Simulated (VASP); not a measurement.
A run of VASP 6.6.1 is set up as follows.

Contents of POSCAR:

```
Mn3SnAs
1.0
    4.2598730000      0.0000000000      0.0000000000
    0.0000000000      4.2598730000      0.0000000000
    0.0000000000      0.0000000000      4.2598730000
Sn Mn As
1 3 1
Direct
    0.0000000000      0.0000000000      0.0000000000
    0.0000000000      0.5000000000      0.5000000000
    0.5000000000      0.0000000000      0.5000000000
    0.5000000000      0.5000000000      0.0000000000
    0.5000000000      0.5000000000      0.5000000000
```

The input INCAR.step1:

```
PREC = Accurate ; ENCUT = 550
ISMEAR = -1 ; SIGMA = 0.0579
LREAL = False ; LASPH = True
NELM = 120 ; NBANDS = 37
GGA = PE ; ALGO = Normal
EDIFF = 1E-5 ; LWAVE = True
LCHARG = False ; GGA_COMPAT = False
```

Contents of INCAR.step2:

```
PREC = Accurate ; ENCUT = 550
EDIFF = 1E-6 ; ISMEAR = -1
SIGMA = 0.0579 ; LREAL = False
LASPH = True ; NELM = 120
ALGO = Normal ; ISIF = 2
LWAVE = False ; LCHARG = True
METAGGA = R2SCAN ; LMIXTAU = True
LELF = True ; LVHAR = True
NBANDS = 37 ; ISTART = 1
GGA_COMPAT = False
```

KPOINTS

```
regular mesh
0
Gamma
  8 8 8
```

Potentials or basis: VASP PAW PBE potentials, release 64 (Sn_d, Mn_pv, As).

Command:

```bash
$ cat potpaw_PBE.64/Sn_d/POTCAR potpaw_PBE.64/Mn_pv/POTCAR potpaw_PBE.64/As/POTCAR > POTCAR
$ cp INCAR.step1 INCAR
$ mpirun -np 1 vasp_std > vasp.out
$ cp INCAR.step2 INCAR
$ mpirun -np 1 vasp_std > vasp.out
```

Problem. Estimate the pressure.

Solution. 3.3 GPa.

Problem. Predict the band gap on the k mesh.

Solution. Zero (bands 29 and 30 overlap by 0.21 eV).

Caveat: the cell stands under pressure; the PAW data sets were made with another functional, which shifts forces and pressure a little; spin-orbit coupling is left out, which moves the levels of the heavy elements; the run has no spin polarisation. Spin polarisation is off, so any magnetic state and its effect on volume and gap are missing.

Cost: the r2SCAN single point behind this (5 atoms in its input) took 4.9 min on one MPI rank of Intel Xeon (Emerald Rapids). The host was shared with other jobs, which can slow a run.
